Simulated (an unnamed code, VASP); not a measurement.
## ZnAu2S4 in VASP and in the unnamed code

```
Zn S Au
1.0
    -2.37600    2.37600    6.97800
     2.37600   -2.37600    6.97800
     2.37600    2.37600   -6.97800
Zn S Au
1 4 2
Direct
  0.00000 0.00000 0.00000
  0.82803 0.82803 0.00000
  0.00000 0.50000 0.50000
  0.50000 0.00000 0.50000
  0.17197 0.17197 0.00000
  0.33878 0.33878 0.00000
  0.66122 0.66122 0.00000
```

Alike in both runs: task single point; functional PBE; k mesh 6 × 6 × 6; occupations gaussian, width 0.1 eV; collinear spin.

|  | VASP | unnamed code |
| --- | --- | --- |
| version | VASP 6.6.1 | unnamed code |
| potentials or method | VASP PAW PBE potentials, release 64 (Zn, S, Au) | scalar-relativistic, plane waves, PAW |
| plane-wave cutoff (eV) | 520 | 420 |
| valence electrons in the cell | 58 | 74 |

```csv
,VASP,unnamed code,unnamed code less VASP
gap on the k mesh at the Fermi level (eV),none,none,-
pressure (GPa),-3.3,-3.4,-0.03
"traceless stress, the component that is largest in VASP (GPa)",-0.47,-0.41,+0.054
rms of the force components (eV/Å),0.376,0.365,-0.0105
net moment per atom (μB),0.12,0.10,-0.023
size of the moment on the site where the two differ most (μB),0.14,0.11,-0.028
```

Site moments also hang on the region over which each program counts them. Atom by atom the forces differ by 0.011 eV/Å (rms over components). A gap of «none» marks a metal or a gap that the smearing closes. The functional is the same, so the differences come from potentials, cutoffs and numerics. VASP's potentials hold 58 valence electrons a cell and the unnamed code's 74, so a difference there can come from the potentials and not from the codes.

Spin-orbit coupling is off throughout.

Cost of the runs:

|  | VASP | unnamed code |
| --- | --- | --- |
| wall time | not given | 55 s |
| run on | 1 core | 1 thread |
| processor | Intel Xeon 8259CL | Intel Xeon Platinum 8488C (Sapphire Rapids) |
| launch command | `mpirun -np 1 vasp_std > vasp.out` | `dft run input.yaml --threads 1 --pin off --max-ram 2560MiB --backend cpu --events-out ev --progress --plain --runs-dir out` |

Each time is that of a single run on a host shared with other jobs, which can slow it. A run may also have computed things that aren't shown. The unnamed code was a development build. These times show the scale of the cost.
